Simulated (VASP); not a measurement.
# WSe2 in VASP: single point with PBEsol+D4

Aim: the single point of WSe2 with PBEsol+D4.

All numbers are computed with VASP 6.6.1; they aren't measurements. Logs are shortened: lines on timing, memory, paths and dates and some standing lists are left out, and cuts for length are marked.

## (1) The cell of the first run

The cell holds a slab with vacuum, 3 atoms: a = 3.303 Å, b = 3.303 Å, c = 25.040 Å, α = 90.00°, β = 90.00°, γ = 120.00°.

## (2) Single point, PBEsol+D4

Input file INCAR:

```
  PREC = Accurate
  ENCUT = 400
  EDIFF = 1E-6
  ISMEAR = 0
  SIGMA = 0.04
  LREAL = F
  LASPH = T
  NELM = 120
  ALGO = Normal
  ISIF = 2
  LWAVE = F
  LCHARG = T
  LDIPOL = T
  IDIPOL = 3
  DIPOL = 0.5 0.5 0.373
  GGA = PS
  IVDW = 13
  LELF = T
  LVHAR = T
  LVACPOTAV = T
  NBANDS = 20
  GGA_COMPAT = F
  NELMDL = -8
```

Input file KPOINTS:

```
Automatic mesh
0
Gamma
  12 12 1
```

Input file POSCAR:

```
WSe2
1.0
    3.3033090957      0.0000000000      0.0000000000
   -1.6516545479      2.8607495934      0.0000000000
    0.0000000000      0.0000000000     25.0400000000
Se W
2 1
Direct
    0.6666666667      0.3333333333      0.3063336259
    0.6666666667      0.3333333333      0.4387215603
    0.3333333333      0.6666666667      0.3724914231
```

Potentials or basis: VASP PAW PBE potentials, release 64 (Se, W_sv).

Command:

```console
$ cat potpaw_PBE.64/Se/POTCAR potpaw_PBE.64/W_sv/POTCAR > POTCAR
$ mpirun -np 1 vasp_std > vasp.out
```

OUTCAR:

```text
PREC = Accurate
   ENCUT = 400
   EDIFF = 1E-6
   ISMEAR = 0
   LREAL = F
   LASPH = T
   NELM = 120
   ISIF = 2
   GGA = PS
   IVDW = 13
   NELMDL = -8

 ion  position               nearest neighbor table
   1  0.667  0.333  0.306-   3 2.53   3 2.53   3 2.53
   2  0.667  0.333  0.439-   3 2.53   3 2.53   3 2.53
   3  0.333  0.667  0.372-   1 2.53   1 2.53   1 2.53   2 2.53   2 2.53   2 2.53

  LATTYP: Found a hexagonal cell.
 ALAT       =     3.3033090957
 C/A-ratio  =     7.5802776169

  Lattice vectors:

 A1 = (   3.3033090957,   0.0000000000,   0.0000000000)
 A2 = (  -1.6516545479,   2.8607495934,   0.0000000000)
 A3 = (   0.0000000000,   0.0000000000,  25.0400000000)

Analysis of symmetry for initial positions (statically):
=====================================================================
 Subroutine PRICEL returns:
 Original cell was already a primitive cell.

 Routine SETGRP: Setting up the symmetry group for a
 hexagonal supercell.

 Subroutine GETGRP returns: Found  6 space group operations
 (whereof  6 operations were pure point group operations)
 out of a pool of 24 trial point group operations.

The static configuration has the point symmetry C_3v.

Analysis of symmetry for dynamics (positions and initial velocities):
=====================================================================
 Subroutine PRICEL returns:
 Original cell was already a primitive cell.

 Routine SETGRP: Setting up the symmetry group for a
 hexagonal supercell.

 Subroutine GETGRP returns: Found  6 space group operations
 (whereof  6 operations were pure point group operations)
 out of a pool of 24 trial point group operations.

The dynamic configuration has the point symmetry C_3v.

 Subroutine INISYM returns: Found  6 space group operations
 (whereof  6 operations are pure point group operations),
 and found     1 'primitive' translations

----------------------------------------------------------------------------------------

                                     Primitive cell

  volume of cell :     236.6265

  direct lattice vectors                    reciprocal lattice vectors
     3.303309096  0.000000000  0.000000000     0.302726742  0.174779366  0.000000000
    -1.651654548  2.860749593  0.000000000     0.000000000  0.349558732  0.000000000
     0.000000000  0.000000000 25.040000000     0.000000000  0.000000000  0.039936102

  length of vectors
     3.303309096  3.303309096 25.040000000     0.349558732  0.349558732  0.039936102

  position of ions in fractional coordinates (direct lattice)
     0.666666667  0.333333333  0.306333626
     0.666666667  0.333333333  0.438721560
     0.333333333  0.666666667  0.372491423

  ion indices of the primitive-cell ions
   primitive index   ion index
                 1           1
                 2           2
                 3           3

----------------------------------------------------------------------------------------

 KPOINTS: Automatic mesh

Automatic generation of k-mesh.
 Grid dimensions read from file:
 generate k-points for:   12   12    1

 Generating k-lattice:

  Cartesian coordinates                     Fractional coordinates (reciprocal lattice)
     0.025227228  0.014564947  0.000000000     0.083333333  0.000000000  0.000000000
     0.000000000  0.029129894  0.000000000     0.000000000  0.083333333  0.000000000
     0.000000000  0.000000000  0.039936102     0.000000000  0.000000000  1.000000000

  Length of vectors
     0.029129894  0.029129894  0.039936102

  Shift w.r.t. Gamma in fractional coordinates (k-lattice)
     0.000000000  0.000000000  0.000000000

 Subroutine IBZKPT returns following result:
 ===========================================

 Found     19 irreducible k-points:

 Following reciprocal coordinates:
            Coordinates               Weight
  0.000000  0.000000  0.000000      1.000000
  0.083333  0.000000  0.000000      6.000000
  0.166667  0.000000  0.000000      6.000000
  0.250000  0.000000  0.000000      6.000000
  0.333333  0.000000  0.000000      6.000000
  0.416667  0.000000  0.000000      6.000000
[... 11 lines left out ...]
  0.333333  0.250000  0.000000     12.000000
  0.333333  0.333333  0.000000      2.000000
   k-points           NKPTS =     19   k-points in BZ     NKDIM =     19   number of bands    NBANDS=     20
   number of dos      NEDOS =    301   number of ions     NIONS =      3
   total plane-waves  NPLWV =  96768
   dimension x,y,z NGX =    24 NGY =   24 NGZ =  168
   dimension x,y,z NGXF=    48 NGYF=   48 NGZF=  336
   ions per type =               2   1
   NGX,Y,Z   is equivalent  to a cutoff of  12.08, 12.08, 11.15 a.u.
   NGXF,Y,Z  is equivalent  to a cutoff of  24.16, 24.16, 22.31 a.u.
 SYSTEM =  unknown system
   PREC   = accura    normal or accurate (medium, high low for compatibility)
   ISTART =      0    job   : 0-new  1-cont  2-samecut
   ICHARG =      2    charge: 1-file 2-atom 10-const
   ISPIN  =      1    spin polarized calculation?
   LNONCOLLINEAR =      F non collinear calculations
   LSORBIT =      F    spin-orbit coupling
   LASPH  =      T    aspherical Exc in radial PAW
   ENCUT  =  400.0 eV  29.40 Ry    5.42 a.u.   5.39  5.39 40.83*2*pi/ulx,y,z
   NELM   =    120;   NELMIN=  2; NELMDL= -8     # of ELM steps
   EDIFF  = 0.1E-05   stopping-criterion for ELM
   LREAL  =      F    real-space projection
   EDIFFG = 0.1E-04   stopping-criterion for IOM
   NSW    =      0    number of steps for IOM
   IBRION =     -1    ionic relax: 0-MD 1-quasi-New 2-CG
   NFREE  =      0    steps in history (QN), initial steepest desc. (CG)
   ISIF   =      2    stress and relaxation
   ISYM   =      2    0-nonsym 1-usesym 2-fastsym
   POTIM  = 0.5000    time-step for ionic-motion
   TEBEG  =    0.0;   TEEND  =   0.0 temperature during run
   PSTRESS=    0.0 pullay stress
   NELECT =      26.0000    total number of electrons
   NUPDOWN=      -1.0000    fix difference up-down
   EMIN   =  10.00;   EMAX   =-10.00  energy-range for DOS
   EFERMI =   0.00;   METHOD = LEGACY
   ISMEAR =     0;   SIGMA  =   0.04  broadening in eV -4-tet -1-fermi 0-gaus
   EFERMI_NEDOS =   21; number of points for ismear=-14 and -15
   IALGO  =     38    algorithm
   IMIX   =      4    mixing-type and parameters
     AMIX     =   0.40;   BMIX     =  1.00
     AMIX_MAG =   1.60;   BMIX_MAG =  1.00
  volume/ion in A,a.u.               =      78.88       532.28
  Fermi-wavevector in a.u.,A,eV,Ry     =   0.784112  1.481757  8.365294  0.614832
  Thomas-Fermi vector in A             =   1.888178
   LORBIT       =      0    0 simple, 1 ext, 2 COOP (PROOUT), +10 PAW based schemes
   GGA     = PS    functional components
   LHFCALC =     F    Hartree Fock is set to
   AEXX    =    0.0000 exact exchange contribution
   IVDW    =    13    specifies the selected vdW correction
   LEPSILON=     F    determine dielectric tensor
   LRPA    =     F    only Hartree local field effects (RPA)
 non-spin polarized calculation
 Gauss-broadening in eV      SIGMA  =   0.04
  energy-cutoff  :      400.00
  volume of cell :      236.63
 maximum number of plane-waves:      4353
 NGX is ok and might be reduce to    24
   NGX = 11   NGY = 11   NGZ = 81

 dipolmoment           0.000000      0.000000      0.000020 electrons x Angstroem

 number of electron      25.9999994 magnetization

 dipolmoment           0.000000      0.000000     -0.000088 electrons x Angstroem

 Free energy of the ion-electron system (eV)
  ---------------------------------------------------
  ext. energy  EPLUGINS =         0.00000000
  ---------------------------------------------------
  free energy    TOTEN  =       -23.22626380 eV

  energy without entropy =      -23.22626380  energy(sigma->0) =      -23.22626380

 E-fermi :  -2.1620     XC(G=0):  -3.2049

 val. band max:       -2.3612436452   @ k =   0.3333   0.3333   0.0000
 cond. band min:      -0.8110087533   @ k =   0.3333   0.3333   0.0000
 fundamental gap:      1.5502348918
 Fermi energy:        -2.1620064147

 k-point     1 :       0.0000    0.0000    0.0000
  band No.  band energies     occupation
      1     -76.3311      2.00000
      2     -40.5734      2.00000
      3     -40.4572      2.00000
      4     -40.4572      2.00000
      5     -17.1709      2.00000
      6     -15.8455      2.00000
[... 12 lines left out ...]
     19       2.5402      0.00000
     20       2.8251      0.00000

 k-point     2 :       0.0833    0.0000    0.0000
  band No.  band energies     occupation
      1     -76.3305      2.00000
      2     -40.5704      2.00000
      3     -40.4725      2.00000
      4     -40.4607      2.00000
      5     -17.0666      2.00000
      6     -15.7950      2.00000
[... 12 lines left out ...]
     19       2.6768      0.00000
     20       3.0417      0.00000

 k-point     3 :       0.1667    0.0000    0.0000
  band No.  band energies     occupation
      1     -76.3287      2.00000
      2     -40.5624      2.00000
      3     -40.5143      2.00000
      4     -40.4705      2.00000
      5     -16.7679      2.00000
      6     -15.6506      2.00000
[... 12 lines left out ...]
     19       3.0628      0.00000
     20       3.4861      0.00000

 k-point     4 :       0.2500    0.0000    0.0000
  band No.  band energies     occupation
      1     -76.3262      2.00000
      2     -40.5708      2.00000
      3     -40.5514      2.00000
      4     -40.4839      2.00000
      5     -16.3190      2.00000
      6     -15.4360      2.00000
[... 314 lines left out ...]
 k-point    18 :       0.3333    0.2500    0.0000
  band No.  band energies     occupation
      1     -76.3204      2.00000
      2     -40.6436      2.00000
      3     -40.5753      2.00000
      4     -40.5252      2.00000
      5     -14.9785      2.00000
      6     -14.7997      2.00000
[... 12 lines left out ...]
     19       4.7524      0.00000
     20       6.1089      0.00000

 k-point    19 :       0.3333    0.3333    0.0000
  band No.  band energies     occupation
      1     -76.3201      2.00000
      2     -40.6265      2.00000
      3     -40.6018      2.00000
      4     -40.5238      2.00000
      5     -14.8909      2.00000
      6     -14.7542      2.00000
[... 12 lines left out ...]
     19       4.0784      0.00000
     20       6.3623      0.00000

------------------------ aborting loop because EDIFF is reached ----------------------------------------

  DFT-D4 for vdW energy calculation

  Edisp (eV):   -0.56567

  FORCE on cell =-STRESS in cart. coord.  units (eV):
  Direction    XX          YY          ZZ          XY          YZ          ZX
  --------------------------------------------------------------------------------------
  -------------------------------------------------------------------------------------
  Total      -1.28077    -1.28077     0.18735     0.00000     0.00000     0.00000
  in kB      -8.67199    -8.67199     1.26856     0.00000     0.00000     0.00000
  external pressure =       -5.36 kB  Pullay stress =        0.00 kB

 VOLUME and BASIS-vectors are now :
 -----------------------------------------------------------------------------
  energy-cutoff  :      400.00
  volume of cell :      236.63
      direct lattice vectors                 reciprocal lattice vectors
     3.303309096  0.000000000  0.000000000     0.302726742  0.174779366  0.000000000
    -1.651654548  2.860749593  0.000000000     0.000000000  0.349558732  0.000000000
     0.000000000  0.000000000 25.040000000     0.000000000  0.000000000  0.039936102

 POSITION                                       TOTAL-FORCE (eV/Angst)
 -----------------------------------------------------------------------------------
      1.65165      0.95358      7.67059         0.000000     -0.000000     -0.076811
      1.65165      0.95358     10.98559         0.000000      0.000000      0.049803
     -0.00000      1.90717      9.32719        -0.000000     -0.000000      0.027009
 -----------------------------------------------------------------------------------
    total drift:                                0.000000     -0.000000      0.000178

  FREE ENERGIE OF THE ION-ELECTRON SYSTEM (eV)
  ---------------------------------------------------
  free  energy   TOTEN  =       -23.7919311648 eV

  energy  without entropy=      -23.7919311648  energy(sigma->0) =      -23.79193116

 vacuum level on the upper side and lower side of the slab         2.828         2.830
```

Run time: 3.5 min. Hardware: 1 thread of Intel Xeon 8259CL, shared host; peak memory 0.32 GiB.

Results:

| Property | Result |
| --- | --- |
| Free energy | -23.7919 eV |
| Largest force | 0.077 eV/Å |
| Band gap on the k mesh | 1.55 eV |
| Dispersion energy per atom | -0.189 eV |

Forces in eV/Å, atoms in the order of the input:
```
Se   0.000  0.000 -0.077
Se   0.000  0.000  0.050
W    0.000  0.000  0.027
```

Levels at points of the mesh, in eV from the valence-band top:
```tsv
k point	band 10	band 11	band 12	band 13	band 14	band 15	band 16	band 17
(0.00, 0.00, 0.00)	-2.11	-1.27	-1.27	-0.28	2.98	2.98	3.21	3.21
(0.50, 0.00, 0.00)	-3.04	-2.07	-0.98	-0.94	2.40	2.79	3.76	4.38
```

Caveat: the PAW data sets were made with another functional, which shifts forces and pressure a little; spin-orbit coupling is left out, which moves the levels of the heavy elements.
